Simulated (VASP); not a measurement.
# InSb in VASP: notebook

The runs below take InSb through single point, with HSE06, PBE, r2SCAN.

Program: VASP 6.6.1. These are calculated values, not measurements. Logs are shortened: lines on timing, memory, paths and dates and some standing lists are left out, and cuts for length are marked.

**1. The cell of the first run**

Symmetry: Imm2, No. 44, orthorhombic system. The conventional cell has a = 4.626 Å, b = 4.650 Å, c = 6.559 Å, α = 90.00°, β = 90.00°, γ = 90.00°. In (site symmetry mm2) has 4 Sb at 2.84 Å within 3.7 Å. Within 3.7 Å of Sb (site symmetry mm2) lie 4 In at 2.84 Å.

**2. Single point, HSE06 (shear xy strain +0.5%)**

File POSCAR:

```
InSb
1.0
    0.0081987825      3.2795130186      3.2795130186
    3.2795130186      0.0081987825      3.2795130186
    3.2877118012      3.2877118012      0.0000000001
In Sb
1 1
Direct
    0.0004462750      0.0004462750     -0.0004462750
    0.2495537250      0.2495537250      0.2504462750
```

File INCAR.step1:

```
SYSTEM = InSb
PREC = Accurate
ENCUT = 520
EDIFF = 1E-5
ISMEAR = -1
SIGMA = 0.02
LREAL = .FALSE.
LASPH = .TRUE.
NELM = 100
ALGO = Normal
ISIF = 2
LWAVE = .TRUE.
LCHARG = .FALSE.
NBANDS = 16
GGA = PE
```

File INCAR.step2:

```
SYSTEM = InSb
PREC = Accurate
ENCUT = 520
EDIFF = 1E-7
ISMEAR = -1
SIGMA = 0.02
LREAL = .FALSE.
LASPH = .TRUE.
NELM = 100
ALGO = Normal
ISIF = 2
LWAVE = .FALSE.
LCHARG = .FALSE.
GGA = PE
LHFCALC = .TRUE.
HFSCREEN = 0.2079
PRECFOCK = Normal
NBANDS = 16
ISTART = 1
```

File KPOINTS:

```
regular mesh
0
G
  4 4 4
  0 0 0
```

Potentials or basis: VASP PAW PBE potentials, release 64 (In_d, Sb).

Command:

```
cat potpaw_PBE.64/In_d/POTCAR potpaw_PBE.64/Sb/POTCAR > POTCAR
cp INCAR.step1 INCAR
mpirun -np 1 vasp_std > vasp.out
cp INCAR.step2 INCAR
mpirun -np 1 vasp_std > vasp.out
```

OUTCAR:

```text
SYSTEM = InSb
   PREC = Accurate
   ENCUT = 520
   EDIFF = 1E-7
   ISMEAR = -1
   LREAL = .FALSE.
   LASPH = .TRUE.
   NELM = 100
   ISIF = 2
   GGA = PE
   LHFCALC = .TRUE.
   HFSCREEN = 0.2079
   PRECFOCK = Normal
   ISTART = 1

 ion  position               nearest neighbor table
   1  0.000  0.000  1.000-   2 2.84   2 2.84   2 2.84   2 2.84
   2  0.250  0.250  0.250-   1 2.84   1 2.84   1 2.84   1 2.84

  LATTYP: Found a body centered orthorhombic cell.
 ALAT       =     4.6263369595
 B/A-ratio  =     1.0050125313
 C/A-ratio  =     1.4177579572

  Lattice vectors:

 A1 = (   3.2795130187,   0.0081987826,  -3.2795130185)
 A2 = (  -3.2795130186,  -0.0081987825,  -3.2795130186)
 A3 = (   0.0081987825,   3.2795130186,   3.2795130186)

Analysis of symmetry for initial positions (statically):
=====================================================================
 Subroutine PRICEL returns:
 Original cell was already a primitive cell.

 Routine SETGRP: Setting up the symmetry group for a
 body centered orthorhombic supercell.

 Subroutine GETGRP returns: Found  4 space group operations
 (whereof  4 operations were pure point group operations)
 out of a pool of  8 trial point group operations.

The static configuration has the point symmetry C_2v.

Analysis of symmetry for dynamics (positions and initial velocities):
=====================================================================
 Subroutine PRICEL returns:
 Original cell was already a primitive cell.

 Routine SETGRP: Setting up the symmetry group for a
 body centered orthorhombic supercell.

 Subroutine GETGRP returns: Found  4 space group operations
 (whereof  4 operations were pure point group operations)
 out of a pool of  8 trial point group operations.

The dynamic configuration has the point symmetry C_2v.

 Subroutine INISYM returns: Found  4 space group operations
 (whereof  4 operations are pure point group operations),
 and found     1 'primitive' translations

----------------------------------------------------------------------------------------

                                     Primitive cell

  volume of cell :      70.5432

  direct lattice vectors                    reciprocal lattice vectors
     0.008198782  3.279513019  3.279513019    -0.152843770  0.152843770  0.152461660
     3.279513019  0.008198782  3.279513019     0.152843770 -0.152843770  0.152461660
     3.287711801  3.287711801  0.000000000     0.152081457  0.152081457 -0.152461660

  length of vectors
     4.637939036  4.637939036  4.649526618     0.264512748  0.264512748  0.263632503

  position of ions in fractional coordinates (direct lattice)
     0.000446275  0.000446275  0.999553725
     0.249553725  0.249553725  0.250446275

  ion indices of the primitive-cell ions
   primitive index   ion index
                 1           1
                 2           2

----------------------------------------------------------------------------------------

 KPOINTS: regular mesh

Automatic generation of k-mesh.
 Grid dimensions read from file:
 generate k-points for:    4    4    4

 Generating k-lattice:

  Cartesian coordinates                     Fractional coordinates (reciprocal lattice)
    -0.038210942  0.038210942  0.038115415     0.250000000 -0.000000000  0.000000000
     0.038210942 -0.038210942  0.038115415    -0.000000000  0.250000000  0.000000000
     0.038020364  0.038020364 -0.038115415    -0.000000000 -0.000000000  0.250000000

  Length of vectors
     0.066128187  0.066128187  0.065908126

  Shift w.r.t. Gamma in fractional coordinates (k-lattice)
     0.000000000  0.000000000  0.000000000

 Subroutine IBZKPT returns following result:
 ===========================================

 Found     18 irreducible k-points:

 Following reciprocal coordinates:
            Coordinates               Weight
  0.000000  0.000000  0.000000      1.000000
  0.250000  0.000000  0.000000      4.000000
  0.500000  0.000000  0.000000      2.000000
  0.250000  0.250000  0.000000      2.000000
  0.500000  0.250000 -0.000000      4.000000
 -0.250000  0.250000  0.000000      2.000000
[... 10 lines left out ...]
  0.250000  0.250000  0.500000      2.000000
 -0.250000  0.250000  0.500000      2.000000
   k-points           NKPTS =     18   k-points in BZ     NKDIM =     64   number of bands    NBANDS=     16
   number of dos      NEDOS =    301   number of ions     NIONS =      2
   total plane-waves  NPLWV =  46656
   dimension x,y,z NGX =    36 NGY =   36 NGZ =   36
   dimension x,y,z NGXF=    72 NGYF=   72 NGZF=   72
   ions per type =               1   1
   NGX,Y,Z   is equivalent  to a cutoff of  12.90, 12.90, 12.87 a.u.
   NGXF,Y,Z  is equivalent  to a cutoff of  25.81, 25.81, 25.74 a.u.
 SYSTEM =  InSb
   PREC   = accura    normal or accurate (medium, high low for compatibility)
   ISTART =      1    job   : 0-new  1-cont  2-samecut
   ICHARG =      0    charge: 1-file 2-atom 10-const
   ISPIN  =      1    spin polarized calculation?
   LNONCOLLINEAR =      F non collinear calculations
   LSORBIT =      F    spin-orbit coupling
   LASPH  =      T    aspherical Exc in radial PAW
   ENCUT  =  520.0 eV  38.22 Ry    6.18 a.u.   8.62  8.62  8.65*2*pi/ulx,y,z
   NELM   =    100;   NELMIN=  2; NELMDL=  0     # of ELM steps
   EDIFF  = 0.1E-06   stopping-criterion for ELM
   LREAL  =      F    real-space projection
   EDIFFG = 0.1E-05   stopping-criterion for IOM
   NSW    =      0    number of steps for IOM
   IBRION =     -1    ionic relax: 0-MD 1-quasi-New 2-CG
   NFREE  =      0    steps in history (QN), initial steepest desc. (CG)
   ISIF   =      2    stress and relaxation
   ISYM   =      3    0-nonsym 1-usesym 2-fastsym
   POTIM  = 0.5000    time-step for ionic-motion
   TEBEG  =    0.0;   TEEND  =   0.0 temperature during run
   PSTRESS=    0.0 pullay stress
   NELECT =      18.0000    total number of electrons
   NUPDOWN=      -1.0000    fix difference up-down
   EMIN   =  10.00;   EMAX   =-10.00  energy-range for DOS
   EFERMI =   0.00;   METHOD = LEGACY
   ISMEAR =    -1;   SIGMA  =   0.02  broadening in eV -4-tet -1-fermi 0-gaus
   EFERMI_NEDOS =   21; number of points for ismear=-14 and -15
   IALGO  =     38    algorithm
   IMIX   =      1    mixing-type and parameters
     AMIX     =   0.40;   BMIX     =  1.00
     AMIX_MAG =   1.60;   BMIX_MAG =  1.00
  volume/ion in A,a.u.               =      35.27       238.02
  Fermi-wavevector in a.u.,A,eV,Ry     =   1.038358  1.962213 14.669636  1.078188
  Thomas-Fermi vector in A             =   2.172839
   LORBIT       =      0    0 simple, 1 ext, 2 COOP (PROOUT), +10 PAW based schemes
   GGA     = PE    functional components
   LHFCALC =     T    Hartree Fock is set to
   PRECFOCK=normal    Normal, Fast or Accurate (Low or Medium for compatibility)
   ENCUT4O =  -1.0   cutoff for four orbital integrals eV
   NKREDX  =     1    reduce k-point grid by
   NKREDY  =     1    reduce k-point grid by
   NKREDZ  =     1    reduce k-point grid by
   AEXX    =    0.2500 exact exchange contribution
   HFSCREEN=    0.2079 screening length (either q_TF or 0.3 A-1)
   HFSCREENC=   0.2079 screening length for correlation (either q_TF or 0.3 A-1)
   ENCUTFOCK=  -1.0 apply spherical cutoff to Coloumb kernel
   IVDW    =     0    specifies the selected vdW correction
   LEPSILON=     F    determine dielectric tensor
   LRPA    =     F    only Hartree local field effects (RPA)
 non-spin polarized calculation
  energy-cutoff  :      520.00
  volume of cell :       70.54
 maximum number of plane-waves:      1920
 NGX is ok and might be reduce to    36
  NGX = 28; NGY = 28; NGZ = 28

 number of electron      18.0000000 magnetization

 Free energy of the ion-electron system (eV)
  ---------------------------------------------------
  ext. energy  EPLUGINS =         0.00000000
  ---------------------------------------------------
  free energy    TOTEN  =        -8.33876791 eV

  energy without entropy =       -8.33876046  energy(sigma->0) =       -8.33876418

 E-fermi :   4.5146     XC(G=0):  -7.1233

 val. band max:        4.3601414750   @ k =   0.0000   0.0000   0.0000
 cond. band min:       4.6603430619   @ k =   0.0000   0.0000   0.0000
 fundamental gap:      0.3002015869
 Fermi energy:         4.5145870399

 k-point     1 :       0.0000    0.0000    0.0000
  band No.  band energies     occupation
      1     -11.9918      2.00000
      2     -11.9918      2.00000
      3     -11.9917      2.00000
      4     -11.9115      2.00000
      5     -11.9114      2.00000
      6      -7.1232      2.00000
[... 8 lines left out ...]
     15      13.3715      0.00000
     16      13.3718      0.00000

 k-point     2 :       0.2500    0.0000    0.0000
  band No.  band energies     occupation
      1     -12.0091      2.00000
      2     -11.9825      2.00000
      3     -11.9824      2.00000
      4     -11.9116      2.00000
      5     -11.9115      2.00000
      6      -6.5570      2.00000
[... 8 lines left out ...]
     15      12.3712      0.00000
     16      12.4062      0.00000

 k-point     3 :       0.5000    0.0000    0.0000
  band No.  band energies     occupation
      1     -12.0263      2.00000
      2     -11.9749      2.00000
      3     -11.9747      2.00000
      4     -11.9101      2.00000
      5     -11.9098      2.00000
      6      -5.6923      2.00000
[... 8 lines left out ...]
     15      14.3834      0.00000
     16      14.4441      0.00000

 k-point     4 :       0.2500    0.2500    0.0000
  band No.  band energies     occupation
      1     -12.0245      2.00000
      2     -11.9727      2.00000
      3     -11.9723      2.00000
      4     -11.9186      2.00000
      5     -11.9076      2.00000
      6      -6.3601      2.00000
[... 8 lines left out ...]
     15      14.0068      0.00000
     16      14.0344      0.00000
[... 210 lines left out ...]
 k-point    16 :       0.5000    0.0000    0.5000
  band No.  band energies     occupation
      1     -12.0544      2.00000
      2     -11.9527      2.00000
      3     -11.9527      2.00000
      4     -11.9275      2.00000
      5     -11.9037      2.00000
      6      -5.0589      2.00000
[... 8 lines left out ...]
     15      15.4116      0.00000
     16      15.6999      0.00000

 k-point    17 :       0.2500    0.2500    0.5000
  band No.  band energies     occupation
      1     -12.0269      2.00000
      2     -11.9721      2.00000
      3     -11.9707      2.00000
      4     -11.9129      2.00000
      5     -11.9119      2.00000
      6      -5.7899      2.00000
[... 8 lines left out ...]
     15      13.3475      0.00000
     16      15.0569      0.00000

 k-point    18 :      -0.2500    0.2500    0.5000
  band No.  band energies     occupation
      1     -12.0431      2.00000
      2     -11.9655      2.00000
      3     -11.9549      2.00000
      4     -11.9192      2.00000
      5     -11.9093      2.00000
      6      -5.0251      2.00000
[... 8 lines left out ...]
     15      14.9586      0.00000
     16      15.6875      0.00000

------------------------ aborting loop because EDIFF is reached ----------------------------------------

  FORCE on cell =-STRESS in cart. coord.  units (eV):
  Direction    XX          YY          ZZ          XY          YZ          ZX
  --------------------------------------------------------------------------------------
  -------------------------------------------------------------------------------------
  Total       -0.2464347     -0.2464347     -0.2471139     -0.0572032     -0.0000000     -0.0000000
  in kB       -5.5970240     -5.5970240     -5.6124495     -1.2991980     -0.0000000     -0.0000000
  external PRESSURE =      -5.6021658 kB  Pullay stress =       0.0000000 kB

 VOLUME and BASIS-vectors are now :
 -----------------------------------------------------------------------------
  energy-cutoff  :      520.00
  volume of cell :       70.54
      direct lattice vectors                 reciprocal lattice vectors
     0.008198782  3.279513019  3.279513019    -0.152843770  0.152843770  0.152461660
     3.279513019  0.008198782  3.279513019     0.152843770 -0.152843770  0.152461660
     3.287711801  3.287711801  0.000000000     0.152081457  0.152081457 -0.152461660

 POSITION                                       TOTAL-FORCE (eV/Angst)
 -----------------------------------------------------------------------------------
      3.28771      3.28771      0.00293         0.000000      0.000000     -0.008451
      1.64386      1.64386      1.63683        -0.000000     -0.000000      0.008451
 -----------------------------------------------------------------------------------
    total drift:                               -0.000002     -0.000002     -0.000003

  FREE ENERGIE OF THE ION-ELECTRON SYSTEM (eV)
  ---------------------------------------------------
  free  energy   TOTEN  =        -8.3387679068 eV

  energy  without entropy=       -8.3387604591  energy(sigma->0) =       -8.33876418
```

It took 21 min on 1 thread of Intel Xeon Platinum 8559C (Emerald Rapids), shared host; peak memory 0.33 GiB.

What came out:

| Quantity | Value |
| --- | --- |
| Free energy | -8.3388 eV |
| Pressure | -0.6 GPa |
| Largest force | 0.008 eV/Å |
| Band gap on the k mesh | 0.30 eV, direct |

Forces in eV/Å, atoms in the order of the input:
```
In   0.000  0.000 -0.008
Sb   0.000  0.000  0.008
```

Levels at points of the mesh, in eV from the valence-band top:
```
           k point  band 7  band 8  band 9  band 10  band 11  band 12
(0.00, 0.00, 0.00)   -0.04   -0.02    0.00     0.30     3.61     3.63
(0.50, 0.00, 0.00)   -5.90   -1.06   -1.04     1.07     4.48     4.49
(0.50, 0.50, 0.00)   -6.24   -2.36   -2.31     1.90     1.98     9.02
(0.00, 0.00, 0.50)   -5.91   -1.04   -1.02     1.11     4.50     4.51
(0.50, 0.00, 0.50)   -6.24   -2.34   -2.34     1.93     1.95     9.03
```

Caveat: the cell differs from its parent crystal (shear xy strain +0.5%); the PAW data sets were made with another functional, which shifts forces and pressure a little; spin-orbit coupling is left out, which moves the levels of the heavy elements.

**3. Single point, PBE (strain along [111] +1.5%)**

File INCAR:

```
SYSTEM = InSb
  ALGO = Normal
  EDIFF = 1E-6
  ENCUT = 500
  GGA = PE
  GGA_COMPAT = .FALSE.
  ISIF = 2
  ISMEAR = -1
  LASPH = .TRUE.
  LCHARG = .FALSE.
  LREAL = .FALSE.
  LWAVE = .FALSE.
  NBANDS = 16
  NELM = 120
  PREC = Accurate
  SIGMA = 0.02
```

File KPOINTS:

```
k-points
0
G
  6 6 6
  0 0 0
```

File POSCAR:

```
InSb
1.0
    0.0327951302      3.3123081488      3.3123081488
    3.3123081488      0.0327951302      3.3123081488
    3.3123081488      3.3123081488      0.0327951302
In Sb
1 1
Direct
    0.0007615626      0.0007615626      0.0007615626
    0.2492384374      0.2492384374      0.2492384374
```

Potentials or basis: VASP PAW PBE potentials, release 64 (In_d, Sb).

Command:

```
cat potpaw_PBE.64/In_d/POTCAR potpaw_PBE.64/Sb/POTCAR > POTCAR
mpirun -np 1 vasp_std > vasp.out
```

It took 30 s on 1 thread of Intel Xeon Platinum 8375C at 2.90GHz (Ice Lake), shared host; peak memory 0.21 GiB.

The run converged. Its results:

| Item | Value |
| --- | --- |
| Free energy | -6.9271 eV |
| Pressure | 0.8 GPa |
| Largest force | 0.013 eV/Å |
| Band gap on the k mesh | zero (filled and empty bands touch) |

Forces in eV/Å, atoms in the order of the input:
```
In   0.007  0.007  0.007
Sb  -0.007 -0.007 -0.007
```

Stress tensor (GPa, compression positive):
```
 0.80 -0.26 -0.26
-0.26  0.80 -0.26
-0.26 -0.26  0.80
```

Levels at points of the mesh, in eV from the Fermi level:
| k point | band 6 | band 7 | band 8 | band 9 | band 10 | band 11 | band 12 | band 13 |
| --- | --- | --- | --- | --- | --- | --- | --- | --- |
| (0.00, 0.00, 0.00) | -10.43 | -0.52 | -0.09 | 0.00 | 0.00 | 2.86 | 2.97 | 2.97 |
| (0.50, 0.00, 0.00) | -9.18 | -5.41 | -1.01 | -0.95 | 0.38 | 3.74 | 3.76 | 6.07 |
| (0.50, 0.50, 0.00) | -8.64 | -5.73 | -2.17 | -2.09 | 1.29 | 1.43 | 7.79 | 7.81 |
| (0.50, 0.50, 0.50) | -9.23 | -5.44 | -0.91 | -0.91 | 0.53 | 3.82 | 3.82 | 6.14 |

Caveat: the cell differs from its parent crystal (strain along [111] +1.5%); spin-orbit coupling is left out, which moves the levels of the heavy elements.

**4. Single point, r2SCAN (strain along [111] +1.5%)**

POSCAR is that of step 3.

File INCAR.step1:

```
SYSTEM = InSb
PREC = Accurate ; ENCUT = 550
ISMEAR = -1 ; SIGMA = 0.02
LREAL = .FALSE. ; LASPH = .TRUE.
NELM = 120 ; NBANDS = 16
GGA = PE ; ALGO = Normal
EDIFF = 1E-5 ; LWAVE = .TRUE.
LCHARG = .FALSE. ; GGA_COMPAT = .FALSE.
```

File INCAR.step2:

```
SYSTEM = InSb
PREC = Accurate ; ENCUT = 550
EDIFF = 1E-6 ; ISMEAR = -1
SIGMA = 0.02 ; LREAL = .FALSE.
LASPH = .TRUE. ; NELM = 120
ALGO = Normal ; ISIF = 2
LWAVE = .FALSE. ; LCHARG = .TRUE.
METAGGA = R2SCAN ; LMIXTAU = .TRUE.
LELF = .TRUE. ; LVHAR = .TRUE.
NBANDS = 16 ; ISTART = 1
GGA_COMPAT = .FALSE.
```

File KPOINTS:

```
Automatic mesh
0
G
  6 6 6
  0 0 0
```

Command:

```
cat potpaw_PBE.64/In_d/POTCAR potpaw_PBE.64/Sb/POTCAR > POTCAR
cp INCAR.step1 INCAR
mpirun -np 1 vasp_std > vasp.out
cp INCAR.step2 INCAR
mpirun -np 1 vasp_std > vasp.out
```

Wall time 94 s (1 thread of Intel Xeon Platinum 8375C at 2.90GHz (Ice Lake), shared host); peak memory 0.23 GiB.

It converged, with:

* Free energy: -48.7452 eV
* Pressure: -0.6 GPa
* Largest force: 0.007 eV/Å
* Band gap on the k mesh: zero (filled and empty bands touch)

Forces in eV/Å, atoms in the order of the input:
```
In   0.004  0.004  0.004
Sb  -0.004 -0.004 -0.004
```

Stress tensor (GPa, compression positive):
```
-0.61 -0.28 -0.28
-0.28 -0.61 -0.28
-0.28 -0.28 -0.61
```

Levels at points of the mesh, in eV from the Fermi level:
```tsv
k point	band 7	band 8	band 9	band 10	band 11	band 12
(0.00, 0.00, 0.00)	-0.15	-0.07	0.00	0.00	3.12	3.22
(0.50, 0.00, 0.00)	-5.56	-1.05	-0.99	0.66	4.03	4.05
(0.50, 0.50, 0.00)	-5.88	-2.26	-2.17	1.50	1.66	8.36
(0.50, 0.50, 0.50)	-5.59	-0.95	-0.95	0.82	4.11	4.11
```

Caveat: the cell differs from its parent crystal (strain along [111] +1.5%); the PAW data sets were made with another functional, which shifts forces and pressure a little; spin-orbit coupling is left out, which moves the levels of the heavy elements.

(Part 1 of 2 ends here.)
